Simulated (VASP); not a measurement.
Set up this calculation in VASP 6.6.1, as the native input.

```
Task                   : single point
Functional             : PBEsol
Potentials or basis    : VASP PAW PBE potentials, release 64 (Cr_pv)
Cutoff                 : 520 eV
k mesh                 : 10 × 10 × 16
Occupations            : fermi-dirac, width 0.1 eV
Spin                   : no spin polarisation
Dipole correction      : no
Further INCAR settings : ALGO = Normal; EDIFF = 1e-07; NBANDS = 25
```

The structure of Cr lies in POSCAR:

```
Cr
1.0
    4.1849578108      0.0000000000      0.0000000000
   -2.0924789054      3.6242797779      0.0000000000
    0.0000000000      0.0000000000      2.2589748583
Cr
3
Direct
    0.0000000000      1.0000000000      0.0000000000
    0.3333333333      0.6666666667      0.5000000000
    0.6666666667      0.3333333333      0.5000000000
```

This isn't the form of Cr at room conditions, which is bcc.

The input as run:

INCAR

```
PREC = Accurate
ENCUT = 520
EDIFF = 1E-7
ISMEAR = -1
SIGMA = 0.1
LREAL = False
LASPH = True
NELM = 80
ALGO = Normal
ISIF = 2
LWAVE = False
LCHARG = False
GGA = PS
NBANDS = 25
```

KPOINTS

```
Automatic mesh
0
Gamma
  10 10 16
```

Potentials or basis: VASP PAW PBE potentials, release 64 (Cr_pv).

Command:

```sh
$ cat potpaw_PBE.64/Cr_pv/POTCAR > POTCAR
$ mpirun -np 1 vasp_std > vasp.out
```

It gave:

| Item | Value |
| --- | --- |
| Pressure | -0.3 GPa |
| Band gap on the k mesh | zero (bands 18 and 19 overlap by 0.83 eV) |

Caveat: the PAW data sets were made with another functional, which shifts forces and pressure a little; the run has no spin polarisation.

It took 54 s on 1 thread of AMD EPYC 9R45 96-Core Processor (Zen 5), with other jobs on the host, peak memory 0.18 GiB.
